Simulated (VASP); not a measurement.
A run of VASP 6.6.1 is set up as follows.

INCAR

```
PREC = Accurate ; ENCUT = 600
EDIFF = 1E-6 ; ISMEAR = 0
SIGMA = 0.2 ; LREAL = False
LASPH = True ; NELM = 120
ALGO = Normal ; ISIF = 2
LWAVE = False ; LCHARG = False
GGA = PE ; NBANDS = 22
GGA_COMPAT = False
```

KPOINTS

```
regular mesh
0
Gamma
  5 5 3
```

Contents of POSCAR:

```
SbO4
1.0
    4.4108073907      0.0000000000      0.0000000000
    0.0000000000      4.4108073907      0.0000000000
    0.0000000000      0.0000000000      5.3604992877
Sb O
1 4
Direct
    0.0000000000      0.0000000000      0.5000000000
    0.8591752345      0.5000000000      0.0000000000
    0.1408247655      0.5000000000      0.0000000000
    0.5000000000      0.8591752345      0.0000000000
    0.5000000000      0.1408247655      0.0000000000
```

Potentials or basis: VASP PAW PBE potentials, release 64 (Sb, O).

Command:

```console
$ cat potpaw_PBE.64/Sb/POTCAR potpaw_PBE.64/O/POTCAR > POTCAR
$ mpirun -np 1 vasp_std > vasp.out
```

**Question.** Estimate the band gap on the k mesh.

**Answer.** Zero (an odd number of electrons rules out a gap without spin polarisation).

**Question.** What does it give for the largest force?

**Answer.** 0.844 eV/Å.

Stress tensor (GPa, compression positive):
```
 2.01  0.00  0.00
 0.00  2.01  0.00
 0.00  0.00 -0.30
```

Caveat: the k points lie up to 0.39 Å⁻¹ apart, too coarse for converged energies and pressures of a metal; the standard files for N, O and F lose accuracy on very short bonds; spin-orbit coupling is left out, which moves the levels of the heavy elements; an odd number of electrons without spin polarisation forces a metal; a magnetic or distorted state may lie lower.

The PBE single point behind this (5 atoms in its input) needed 44 s of wall time on one MPI rank of Intel Xeon 8481C. The host was shared with other jobs, which can slow a run.
